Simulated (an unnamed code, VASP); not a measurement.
# One calculation of Al3Cu, two programs

Contents of INCAR:

```
SYSTEM = Al3Cu
ALGO = Normal
EDIFF = 1E-7
ENCUT = 520
ISIF = 2
ISMEAR = -1
LASPH = .TRUE.
LCHARG = .FALSE.
LREAL = .FALSE.
LWAVE = .FALSE.
NBANDS = 18
NELM = 80
PREC = Accurate
SIGMA = 0.1
```

The input KPOINTS:

```
k-points
0
G
  6 6 2
  0 0 0
```

POSCAR

```
Al3Cu
1.0
    2.8297700000     -0.0172600000     -0.0083500000
   -0.0172600000      2.8114300000     -0.0392100000
   -0.0225700000     -0.1060300000      7.4778700000
Al Cu
3 1
Direct
    0.9728900000      0.0030600000      0.4956600000
    0.4523863913      0.4812212603      0.2103583757
    0.4852600000      0.4662400000      0.7828800000
    0.9996200000      0.9721600000      0.9988500000
```

Input for the unnamed code:

```yaml
crystal:
  lattice:
    - [2.82977, -0.01726, -0.00835]
    - [-0.01726, 2.81143, -0.03921]
    - [-0.02257, -0.10603, 7.47787]
  atoms:
    - { symbol: Al, position: [0.97289, 0.00306, 0.49566] }
    - { symbol: Al, position: [0.45238639129397196, 0.48122126028000783, 0.21035837569827823] }
    - { symbol: Al, position: [0.48526, 0.46624, 0.78288] }
    - { symbol: Cu, position: [0.99962, 0.97216, 0.99885] }
basis:
  ecutwfc: 540.0
  xc_grid: 2
kpoints:
  mp_grid:
    grid: [6, 6, 2]
hamiltonian:
  xc: lda
scf:
  convergence:
    dr2_threshold: 1.0e-09
  occupations:
    method: fermi_dirac
    width: 0.1
output:
  forces: true
  stress: true
```

Alike in both runs: task single point; functional LDA; k mesh 6 × 6 × 2; occupations fermi-dirac, width 0.1 eV; no spin polarisation.

|  | VASP | unnamed code |
| --- | --- | --- |
| version | VASP 6.6.1 | unnamed code |
| potentials or method | VASP PAW LDA potentials, release 64 (Al, Cu), cutoff 520 eV | plane waves, PAW |
| valence electrons in the cell | 20 | 28 |

VASP gave:

| Item | Value |
| --- | --- |
| pressure (GPa) | -3.1 |
| traceless stress, the component that is largest in VASP (GPa) | 1.11 |
| rms of the force components (eV/Å) | 0.215 |

Task: Which values does the unnamed code return?

Result: Pressure (GPa): -3.4; traceless stress, the component that is largest in VASP (GPa): 1.10; rms of the force components (eV/Å): 0.208.

LDA's correlation is that of Perdew and Zunger in VASP and of Perdew and Wang (1992) in the unnamed code. Atom by atom the forces differ by 0.010 eV/Å (rms over components). VASP's potentials hold 20 valence electrons a cell and the unnamed code's 28, so a difference there can come from the potentials and not from the codes. The unnamed code's warnings: stress scf threshold loose.

The k mesh is coarse, so the values compare programs but aren't converged.
